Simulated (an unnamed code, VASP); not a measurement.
**TiSe2: VASP beside the unnamed code**

```
Se Ti
1.0
     3.48821    0.00000    0.00000
    -1.74411    3.02088    0.00000
     0.00000    0.00000    5.92285
Se Ti
2 1
Cartesian
  1.7441 1.0070 4.4113
  0.0000 2.0139 1.5115
  0.0000 0.0000 0.0000
```

Alike in both runs: task single point; functional SVWN5; k mesh 9 × 9 × 5; occupations fermi-dirac, width 0.05 eV; no spin polarisation.

|  | VASP | unnamed code |
| --- | --- | --- |
| version | VASP 6.6.1 | unnamed code |
| potentials or method | VASP PAW PBE potentials, release 64 (Se, Ti_sv) | unnamed-code PAW |
| plane-wave cutoff (eV) | 500 | 420 |
| valence electrons in the cell | 24 | 44 |

```csv
,VASP,unnamed code,unnamed code less VASP
gap on the k mesh at the Fermi level (eV),none,none,-
pressure (GPa),-1.3,-1.5,-0.22
"traceless stress, the component that is largest in VASP (GPa)",0.84,0.81,-0.025
rms of the force components (eV/Å),0.074,0.057,-0.0163
```

VASP's potentials were made for PBE, not for SVWN5. Atom by atom the forces differ by 0.016 eV/Å (rms over components). A gap of «none» marks a metal or a gap that the smearing closes. With one functional, cell and mesh, what is left measures potentials, basis and numerics. VASP's potentials hold 24 valence electrons a cell and the unnamed code's 44, so a difference there can come from the potentials and not from the codes.

Cost of the runs:

|  | VASP | unnamed code |
| --- | --- | --- |
| wall time | not given | 1.8 s |
| run on | 1 core | 2 threads |
| processor | AMD EPYC 9R45 (Zen 5) | Arm Neoverse V2 |
| launch command | `mpirun -np 1 vasp_std > vasp.out` | `dft run input.yaml --threads 2 --pin off --max-ram 5120MiB --backend cpu --events-out ev --progress --plain --runs-dir out` |

Each run was timed once on a shared host, so it is rough. A time includes anything else that the run computed. The unnamed code was a development build.
